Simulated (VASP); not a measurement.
A run of VASP 6.6.1:

INCAR

```
PREC     = Accurate       # precision mode
ENCUT    = 600            # plane-wave cutoff, eV
EDIFF    = 1E-6           # SCF threshold, eV
ISMEAR   = 0              # smearing method
SIGMA    = 0.1            # smearing width, eV
LREAL    = F              # projectors in reciprocal space
LASPH    = T              # aspherical terms in the spheres
NELM     = 120            # most SCF steps
ALGO     = Normal         # electronic algorithm
ISIF     = 2              # what is computed and relaxed
LWAVE    = F              # write WAVECAR
LCHARG   = T              # write CHGCAR
GGA      = PE             # functional
LELF     = T              # ELF
LVHAR    = T            
NBANDS   = 26             # bands
GGA_COMPAT= F
```

KPOINTS

```
regular mesh
0
Gamma
  6 6 2
```

Contents of POSCAR:

```
Si5C3
1.0
    3.1480453844      0.0000000000      0.0000000000
    0.0000000000      3.1480453844      0.0000000000
    0.0000000000      0.0000000000      9.8891253612
Si C
5 3
Direct
    0.5000000000      0.0000000000      0.3908863390
    0.0000000000      0.5000000000      0.1760213622
    0.5000000000      0.0000000000      0.8239786378
    0.0000000000      0.5000000000      0.6091136610
    0.0000000000      0.0000000000      0.0000000000
    0.5000000000      0.5000000000      0.2806263976
    0.5000000000      0.5000000000      0.7193736024
    0.0000000000      0.0000000000      0.5000000000
```

Potentials or basis: VASP PAW PBE potentials, release 64 (Si, C).

The run is started by

```sh
$ cat potpaw_PBE.64/Si/POTCAR potpaw_PBE.64/C/POTCAR > POTCAR
$ mpirun -np 1 vasp_std > vasp.out
```

Hardware: 1 thread of Intel Xeon 8481C, on a shared host.

Question: Estimate the wall time of this run.

Answer: Run time: 38 s on 1 thread of Intel Xeon 8481C, on a shared host, peak memory 0.25 GiB. Counts: scf iterations 14, k points 20.
